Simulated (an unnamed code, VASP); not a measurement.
**TiSi2: VASP beside the unnamed code**

```
Ti Si
1.0
     0.00000    4.13168    4.27566
     2.39443    0.00000    4.27566
     2.39443    4.13168    0.00000
Ti Si
2 4
Direct
  0.75000 0.75000 0.75000
  0.50000 0.50000 0.50000
  0.08300 0.41700 0.08300
  0.41700 0.08300 0.41700
  0.16700 0.83300 0.16700
  0.83300 0.16700 0.83300
```

Change from the starting cell: volume scaled by 1.01, PAW files.

Alike in both runs: task electric field gradients; functional PBE; k mesh 8 × 8 × 8; occupations fermi-dirac, width 0.08 eV; no spin polarisation.

|  | VASP | unnamed code |
| --- | --- | --- |
| version | VASP 6.6.1 | unnamed code |
| potentials or method | VASP PAW PBE potentials, release 64 (Ti_sv, Si) | PAW with the unnamed code's default frozen-core files, scalar-relativistic |
| plane-wave cutoff (eV) | 520 | 420 |
| valence electrons in the cell | 40 | 40 |

|  | VASP | unnamed code | unnamed code less VASP |
| --- | --- | --- | --- |
| pressure (GPa) | 0.8 | 0.8 | +0.05 |
| traceless stress, the component that is largest in VASP (GPa) | 0.66 | 0.66 | +0.006 |
| rms of the force components (eV/Å) | 0.094 | 0.094 | -0.0004 |
| size of Vzz on the site where it differs most (V/Å²) | 10.3 | 11.4 | +1.18 |

Atom by atom the forces differ by 0.000 eV/Å (rms over components).

How long it took:

- unnamed code: 3.8 s of wall time on 2 threads of an Intel Xeon 6975P-C (Granite Rapids), started by `dft run input.yaml --threads 2 --pin off --max-ram 6144MiB --backend cpu --events-out ev --progress --plain --runs-dir out`.

Each run was timed once on a shared host, so it is rough. A time includes anything else that the run computed. The unnamed code was a development build.
